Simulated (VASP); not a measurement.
# B16P16H (a cell with a defect) in VASP: a series of runs

Runs on B16P16H (a cell with a defect). Level: PBE. Tasks: single point.

Program: VASP 6.6.1. These are calculated values, not measurements. Logs are shortened: lines on timing, memory, paths and dates and some standing lists are left out, and cuts for length are marked.

## Step 1: The cell of the first run

The cell holds a defect, 33 atoms: a = 7.878 Å, b = 7.878 Å, c = 7.878 Å, α = 109.47°, β = 109.47°, γ = 109.47°.

## Step 2: Single point, PBE, collinear spin

Input file INCAR:

```
SYSTEM = B16P16H
  ALGO = Normal
  EDIFF = 1E-6
  ENCUT = 420
  GGA = PE
  GGA_COMPAT = .False.
  ISIF = 2
  ISMEAR = -1
  ISPIN = 2
  LASPH = .True.
  LCHARG = .True.
  LELF = .True.
  LORBIT = 11
  LREAL = Auto
  LVHAR = .True.
  LWAVE = .False.
  MAGMOM = 0.01 0.02 0.02 0.01 0 0.01 0 0.01 0.01 0 0.01 0.02 0 0.02 0 0.01 0.01 0.01 0.03 0.01 0.01 0 0.04 0 0.01 0.01 0.01 0.04 0.01 0 0.01 0 0.06
  NBANDS = 90
  NELM = 200
  NUPDOWN = 1.0
  PREC = Accurate
  SIGMA = 0.01
```

Input file KPOINTS:

```
k-points
0
Gamma
  1 1 1
  0 0 0
```

Input file POSCAR:

```
B16P16H
1.0
   -4.5480984000      4.5480984000     -4.5480984000
    4.5480984000      4.5480984000      4.5480984000
    4.5480984000     -4.5480984000     -4.5480984000
B P H
16 16 1
Direct
   -0.0029106670      0.0001743586      0.0003480576
   -0.0029074789      0.2514792776      0.7490543740
   -0.0023222892      0.5004134255      0.5005165456
   -0.0023269066      0.7516383111      0.2492819856
    0.2537935415      0.0012991144      0.7501705548
    0.2460143562      0.2490985024      0.4982187720
    0.3170974709      0.5004324445      0.2492974866
    0.2460169947      0.7493476834     -0.0020282103
    0.4973338967      0.0006592865      0.5005876742
    0.5001171479      0.2455333860      0.2492808863
    0.5001272620      0.5004106771     -0.0055911279
    0.4973301589      0.7517119682      0.7495327058
    0.7528982882     -0.0004690972      0.2492881421
    0.7464394350      0.2491810643     -0.0019480669
    0.7528974087      0.5004127659      0.7483993750
    0.7550108195      0.7552923657      0.5041629047
    0.0045697120      0.0049251353      0.7538013030
   -0.0030108188      0.2511894861      0.4995681272
   -0.0155965183      0.5004080387      0.2492792372
   -0.0030122479      0.7506874741      0.0000605748
    0.2462152094     -0.0000946549      0.4985042760
    0.2461284699      0.2411883833      0.2492899010
    0.2461291295      0.5004209012     -0.0099467945
    0.2462146597      0.7496364854      0.7487801935
    0.5000467888     -0.0040985261      0.2492783577
    0.4964186791      0.2496093752     -0.0015179971
    0.5000427212      0.5004044108      0.7447668678
    0.5053833048      0.7596643028      0.5085382497
    0.7467146049      0.0009135686     -0.0009895344
    0.7467159242      0.2501387173      0.7497874276
    0.7472206406      0.5004115566      0.5000846068
    0.7472208605      0.7512154970      0.2492850638
    0.4752334514      0.5004172733      0.2492845142
```

Potentials or basis: VASP PAW PBE potentials, release 64 (B, P, H).

Launch:

```bash
$ cat potpaw_PBE.64/B/POTCAR potpaw_PBE.64/P/POTCAR potpaw_PBE.64/H/POTCAR > POTCAR
$ mpirun -np 1 vasp_gam > vasp.out
```

OUTCAR:

```text
SYSTEM = B16P16H
   EDIFF = 1E-6
   ENCUT = 420
   GGA = PE
   ISIF = 2
   ISMEAR = -1
   ISPIN = 2
   LASPH = .True.
   LORBIT = 11
   LREAL = Auto
   NELM = 200
   NUPDOWN = 1.0
   PREC = Accurate

 ion  position               nearest neighbor table
   1  0.997  0.000  0.000-  22 1.94  20 1.96  29 1.97  17 1.97
   2  0.997  0.251  0.749-  23 1.94  18 1.96  30 1.97  17 1.97
   3  0.998  0.500  0.501-  19 1.95  24 1.96  18 1.96  31 1.97
   4  0.998  0.752  0.249-  19 1.95  20 1.96  21 1.96  32 1.97
   5  0.254  0.001  0.750-  26 1.94  24 1.96  21 1.96  17 1.98
   6  0.246  0.249  0.498-  22 1.94  21 1.96  18 1.97  27 1.97
[... 10 lines left out ...]
  17  0.005  0.005  0.754-  16 1.97   1 1.97   2 1.97   5 1.98
  18  0.997  0.251  0.500-   3 1.96  13 1.96   2 1.96   6 1.97
  19  0.984  0.500  0.249-  14 1.95   4 1.95   3 1.95
  20  0.997  0.751  0.000-   4 1.96  15 1.96   1 1.96   8 1.97
  21  0.246  1.000  0.499-   4 1.96   5 1.96   6 1.96   9 1.97
  22  0.246  0.241  0.249-   7 1.93   6 1.94   1 1.94  10 1.99
  23  0.246  0.500  0.990-   7 1.93   8 1.94   2 1.94  11 1.99
  24  0.246  0.750  0.749-   3 1.96   5 1.96   8 1.96  12 1.97
  25  0.500  0.996  0.249-  10 1.97   9 1.97   8 1.97  13 1.98
  26  0.496  0.250  0.998-   5 1.94  14 1.97  11 1.98  10 1.98
  27  0.500  0.500  0.745-  11 1.97  12 1.97   6 1.97  15 1.98
  28  0.505  0.760  0.509-   7 1.93   9 1.94  12 1.94  16 1.99
  29  0.747  0.001  0.999-  14 1.96  13 1.96  12 1.96   1 1.97
  30  0.747  0.250  0.750-  14 1.96  15 1.96   9 1.96   2 1.97
  31  0.747  0.500  0.500-  15 1.94   3 1.97  16 1.98  10 1.98
  32  0.747  0.751  0.249-  13 1.94   4 1.97  16 1.98  11 1.98
  33  0.475  0.500  0.249-   7 1.25

  LATTYP: Found a body centered cubic cell.
 ALAT       =     9.0961968000

  Lattice vectors:

 A1 = (  -4.5480984000,   4.5480984000,  -4.5480984000)
 A2 = (   4.5480984000,   4.5480984000,   4.5480984000)
 A3 = (   4.5480984000,  -4.5480984000,  -4.5480984000)

Analysis of symmetry for initial positions (statically):
=====================================================================
 Subroutine PRICEL returns:
 Original cell was already a primitive cell.

 Routine SETGRP: Setting up the symmetry group for a
 body centered cubic supercell.

 Subroutine GETGRP returns: Found  1 space group operations
 (whereof  1 operations were pure point group operations)
 out of a pool of 48 trial point group operations.

The static configuration has the point symmetry C_1 .

Analysis of symmetry for dynamics (positions and initial velocities):
=====================================================================
 Subroutine PRICEL returns:
[... 204 lines left out ...]
  ---------------------------------------------------
  free energy    TOTEN  =      -203.19565117 eV

  energy without entropy =     -203.19565117  energy(sigma->0) =     -203.19565117

 E-fermi :   7.5597     XC(G=0): -10.8965

 val. band max:        7.8795639009   @ k =   0.0000   0.0000   0.0000
 cond. band min:       8.1722808050   @ k =   0.0000   0.0000   0.0000
 fundamental gap:      0.2927169041
 Fermi energy:         8.1208378878

 spin component 1

 k-point     1 :       0.0000    0.0000    0.0000
  band No.  band energies     occupation
      1      -8.1061      1.00000
      2      -5.6879      1.00000
      3      -5.3477      1.00000
      4      -5.3477      1.00000
      5      -5.3232      1.00000
      6      -5.3134      1.00000
[... 68 lines left out ...]
     75      11.0290      0.00000
     76      11.0290      0.00000
 Fermi energy:         7.5597032148

 spin component 2

 k-point     1 :       0.0000    0.0000    0.0000
  band No.  band energies     occupation
      1      -8.0712      1.00000
      2      -5.6565      1.00000
      3      -5.3223      1.00000
      4      -5.3222      1.00000
      5      -5.2688      1.00000
      6      -5.2687      1.00000
[... 68 lines left out ...]
     75      11.0552      0.00000
     76      11.0553      0.00000
 [bands above 76 left out]

------------------------ aborting loop because EDIFF is reached ----------------------------------------

  FORCE on cell =-STRESS in cart. coord.  units (eV):
  Direction    XX          YY          ZZ          XY          YZ          ZX
  --------------------------------------------------------------------------------------
  -------------------------------------------------------------------------------------
  Total        8.5648362      8.5682852      8.5692728      0.3158343      0.3116062     -0.3105711
  in kB       36.4653257     36.4800099     36.4842146      1.3446844      1.3266827     -1.3222760
  external PRESSURE =      36.4765167 kB  Pullay stress =       0.0000000 kB

 VOLUME and BASIS-vectors are now :
 -----------------------------------------------------------------------------
  energy-cutoff  :      420.00
  volume of cell :      376.31
      direct lattice vectors                 reciprocal lattice vectors
    -4.548098400  4.548098400 -4.548098400     0.000000000  0.109936056 -0.109936056
     4.548098400  4.548098400  4.548098400     0.109936056  0.109936056  0.000000000
     4.548098400 -4.548098400 -4.548098400     0.109936056  0.000000000 -0.109936056

 POSITION                                       TOTAL-FORCE (eV/Angst)
 -----------------------------------------------------------------------------------
     -4.53248      4.53407     -4.53565         0.000503      0.001478     -0.002152
      0.01565      2.27185     -6.79790        -0.000396      0.001674     -0.000840
      0.01479      4.53707     -4.53801        -0.000455      0.000179      0.002846
      0.01477      6.82228     -2.25275        -0.000427     -0.002602      0.000247
      2.26348     -2.25166     -4.56022        -0.000803      0.001179     -0.000525
      2.27998     -0.01413     -2.25192        -0.001727      0.002486      0.000431
[... 25 lines left out ...]
      1.15194      5.68126     -1.11560         0.000123     -0.000027      0.000798
      1.24831      3.30358     -1.01923        -0.013747      0.014095     -0.013812
 -----------------------------------------------------------------------------------
    total drift:                               -0.000793     -0.000478     -0.000765

  FREE ENERGIE OF THE ION-ELECTRON SYSTEM (eV)
  ---------------------------------------------------
  free  energy   TOTEN  =      -203.1956511731 eV

  energy  without entropy=     -203.1956511731  energy(sigma->0) =     -203.19565117

 total charge

# of ion       s       p       d       tot
------------------------------------------
    1        0.653   1.297   0.000   1.950
    2        0.653   1.297   0.000   1.950
    3        0.656   1.294   0.000   1.950
    4        0.656   1.294   0.000   1.950
    5        0.654   1.302   0.000   1.957
    6        0.653   1.297   0.000   1.950
[... 25 lines left out ...]
   32        0.985   1.574   0.000   2.560
   33        0.595   0.032   0.000   0.627
--------------------------------------------------
tot         26.957  46.022   0.000  72.979

 magnetization (x)

# of ion       s       p       d       tot
------------------------------------------
    1        0.001   0.009   0.000   0.010
    2        0.001   0.009   0.000   0.010
    3        0.000   0.022   0.000   0.022
    4        0.000   0.022   0.000   0.022
    5        0.001   0.010   0.000   0.011
    6        0.001   0.009   0.000   0.010
[... 25 lines left out ...]
   32        0.001   0.024   0.000   0.024
   33        0.005  -0.000   0.000   0.005
--------------------------------------------------
tot          0.048   0.545   0.000   0.594
```

It took 2.4 min on 1 thread of Intel Xeon 8481C, shared host; peak memory 0.49 GiB.

Results:

```yaml
Free_energy: -203.1957 eV
Pressure: 3.6 GPa
Largest_force: 0.024 eV/Å
Net_moment: 1.00 μB per cell
Site_moments: B +0.01, +0.02, +0.00, +0.03 (each value once); P +0.01, +0.17, +0.02 (each value once); H +0.01 μB
Valence_electrons_inside_the_program's_atomic_spheres: B 1.95, 1.96, 2.02, 1.92 (each value once); P 2.58, 2.57, 2.56 (each value once); H 0.63
```

Forces in eV/Å, atoms in the order of the input:
```
B    0.001  0.001 -0.002
B    0.000  0.002 -0.001
B    0.000  0.000  0.003
B    0.000 -0.003  0.000
B   -0.001  0.001 -0.001
B   -0.002  0.002  0.000
B    0.010 -0.010  0.009
B   -0.001  0.000 -0.002
B   -0.002  0.000 -0.002
B    0.002  0.002  0.001
B    0.002 -0.001 -0.001
B   -0.002  0.002  0.001
B   -0.002  0.001 -0.001
B    0.002  0.001  0.000
B   -0.002  0.002 -0.001
B   -0.001 -0.002  0.001
P    0.000  0.000 -0.001
P    0.002 -0.001  0.001
P    0.003 -0.004  0.002
P    0.002 -0.001  0.000
P    0.001 -0.001  0.004
P   -0.001  0.000 -0.001
P   -0.001  0.000 -0.002
P    0.001 -0.002  0.001
P    0.000 -0.001 -0.001
P    0.000  0.000  0.001
P    0.000  0.001  0.000
P   -0.001  0.000  0.000
P    0.001 -0.001  0.003
P    0.002 -0.003  0.001
P    0.001  0.000  0.000
P    0.000  0.000  0.001
H   -0.014  0.014 -0.014
```

Caveat: the k points lie up to 0.98 Å⁻¹ apart, too coarse for converged energies, forces and pressures; the total moment is fixed, so each spin has its own Fermi level and the state may be an excited one.

## Step 3: Single point, PBE

Input file INCAR:

```
SYSTEM = B16P16H
PREC     = Accurate       ! precision mode
ENCUT    = 420            ! plane-wave cutoff, eV
EDIFF    = 1E-6           ! SCF threshold, eV
ISMEAR   = -1             ! smearing method
SIGMA    = 0.01           ! smearing width, eV
LREAL    = Auto         
LASPH    = .True.         ! aspherical terms in the spheres
NELM     = 120            ! most SCF steps
ALGO     = Normal         ! electronic algorithm
ISIF     = 2              ! what is computed and relaxed
LWAVE    = .False.        ! write WAVECAR
LCHARG   = .False.        ! write CHGCAR
GGA      = PE             ! functional
NELECT   = 128.0        
NBANDS   = 86             ! bands
GGA_COMPAT= .False.
```

Input file KPOINTS:

```
Automatic mesh
0
Gamma
  1 1 1
  0 0 0
```

Input file POSCAR:

```
B16P16H
1.0
   -4.5480984000      4.5480984000     -4.5480984000
    4.5480984000      4.5480984000      4.5480984000
    4.5480984000     -4.5480984000     -4.5480984000
B P H
16 16 1
Direct
   -0.0016173793      0.0003003453     -0.0001295047
   -0.0015930834      0.2508801261      0.7493632943
    0.0013280276      0.5008551486      0.5001599130
    0.0012927381      0.7511128167      0.2498262790
    0.2576411935      0.0016283729      0.7506767004
    0.2483724846      0.2503116467      0.4998448363
    0.3213458398      0.5008497617      0.2498555220
    0.2483676475      0.7507833384     -0.0007183222
    0.4989146673      0.0013500148      0.5003946265
    0.5020120057      0.2451328889      0.2498465073
    0.5019919974      0.5008276646     -0.0057976978
    0.4989275298      0.7514007393      0.7503960336
    0.7568171788      0.0000098942      0.2498477166
    0.7510247580      0.2505638400     -0.0004020362
    0.7568202570      0.5008610852      0.7490786699
    0.7576946884      0.7565201316      0.5055358961
    0.0059232448      0.0061526813      0.7551614319
   -0.0030978881      0.2514938991      0.5005532642
   -0.0229686104      0.5008439351      0.2498516743
   -0.0031668180      0.7515049586      0.0004466702
    0.2462446723      0.0009104904      0.4992515114
    0.2438256393      0.2412839177      0.2498435390
    0.2438730217      0.5008653727     -0.0097164784
    0.2462788624      0.7502376158      0.7499402388
    0.5005896530     -0.0045283761      0.2497873617
    0.4954910386      0.2514937891      0.0005082344
    0.5005849258      0.5008731781      0.7445980061
    0.5034045657      0.7604118680      0.5094202667
    0.7461831740      0.0007927489     -0.0007840640
    0.7462105481      0.2502074274      0.7498494316
    0.7448646010      0.5008677913      0.4992311732
    0.7448033666      0.7501831974      0.2498226512
    0.4775379310      0.5008693304      0.2498106681
```

Potentials or basis: VASP PAW PBE potentials, release 64 (B, P, H).

Launch:

```bash
$ cat potpaw_PBE.64/B/POTCAR potpaw_PBE.64/P/POTCAR potpaw_PBE.64/H/POTCAR > POTCAR
$ mpirun -np 1 vasp_gam > vasp.out
```

Run time: 63 s. Hardware: 1 thread of Intel Xeon 8481C, shared host; peak memory 0.37 GiB.

The run converged. Its results:

- Free energy: -211.2254 eV
- Largest force: 0.044 eV/Å

Forces on the atoms (eV/Å):
```
B    0.008 -0.001 -0.013
B    0.004  0.017  0.005
B    0.004 -0.002 -0.002
B    0.007  0.003  0.003
B    0.003  0.012 -0.006
B   -0.016 -0.001  0.005
B    0.008 -0.008  0.009
B   -0.012 -0.006  0.006
B    0.005 -0.002 -0.014
B    0.002  0.019  0.000
B   -0.003  0.004 -0.016
B    0.003  0.016  0.006
B   -0.005  0.002 -0.010
B   -0.004 -0.005  0.005
B   -0.010  0.008  0.005
B   -0.018  0.002  0.001
P   -0.001 -0.010  0.009
P    0.013 -0.007  0.003
P    0.014 -0.012  0.010
P    0.015  0.002 -0.005
P   -0.004 -0.001  0.016
P   -0.008 -0.002 -0.011
P   -0.006 -0.001  0.000
P   -0.002 -0.016  0.005
P    0.020  0.002  0.007
P    0.004 -0.008  0.004
P    0.002 -0.007 -0.004
P    0.002  0.006 -0.010
P   -0.004  0.004  0.017
P   -0.005 -0.017  0.002
P    0.002 -0.010  0.006
P    0.006 -0.004 -0.002
H   -0.025  0.024 -0.027
```

Levels at points of the mesh, in eV from the Fermi level:
```tsv
k point	band 62	band 63	band 64	band 65	band 66	band 67
(0.00, 0.00, 0.00)	-0.78	-0.30	-0.30	0.73	1.23	1.29
```

Caveat: the k points lie up to 0.98 Å⁻¹ apart, too coarse for converged energies, forces and pressures; the cell carries a net charge on a neutralising background, which shifts energy and pressure; the cell is charged against a uniform background, so pressure and absolute levels hang on convention.

(Part 1 of 2 ends here.)
